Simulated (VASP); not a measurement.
A run of VASP 6.6.1 is set up as follows.

POSCAR

```
CaSe
1.0
    0.0000000000      2.9675351088      3.0120481354
    2.9675351088      0.0000000000      3.0120481354
    2.9675351088      2.9675351088      0.0000000000
Ca Se
1 1
Direct
    0.0000000000      0.0000000000      0.0000000000
    0.5000000000      0.5000000000      0.5000000000
```

The input INCAR.step1:

```
ALGO = Normal
EDIFF = 1E-4
ENCUT = 520
GGA = PE
ISMEAR = 0
LASPH = True
LCHARG = False
LREAL = False
LWAVE = True
NBANDS = 15
NELM = 80
PREC = Accurate
SIGMA = 0.01
```

INCAR.step2

```
ALGO = Normal
EDIFF = 1E-7
ENCUT = 520
ISIF = 2
ISMEAR = 0
ISTART = 1
LASPH = True
LCHARG = False
LMIXTAU = True
LREAL = False
LWAVE = False
METAGGA = R2SCAN
NBANDS = 15
NELM = 80
PREC = Accurate
SIGMA = 0.01
```

Contents of KPOINTS:

```
k-points
0
Gamma
  8 8 8
```

Potentials or basis: VASP PAW PBE potentials, release 64 (Ca_sv, Se).

Launch:

```sh
$ cat potpaw_PBE.64/Ca_sv/POTCAR potpaw_PBE.64/Se/POTCAR > POTCAR
$ cp INCAR.step1 INCAR
$ mpirun -np 1 vasp_std > vasp.out
$ cp INCAR.step2 INCAR
$ mpirun -np 1 vasp_std > vasp.out
```

**Question.** Estimate the band gap on the k mesh.

**Answer.** 2.55 eV (least direct gap 3.45 eV).

**Question.** What does it give for the pressure?

**Answer.** -0.5 GPa.

Stress tensor (GPa, compression positive):
```
-0.05  0.00  0.00
 0.00 -0.05  0.00
 0.00  0.00 -1.38
```

Caveat: the cell differs from its parent crystal (uniaxial z strain +1.5%); the PAW data sets were made with another functional, which shifts forces and pressure a little. A k mesh can miss the band edges.

Run time: the r2SCAN single point behind this (2 atoms in its input) took 3.4 min of wall time on one MPI rank of virtual AMD Turin. The host was shared, so the time is rough.
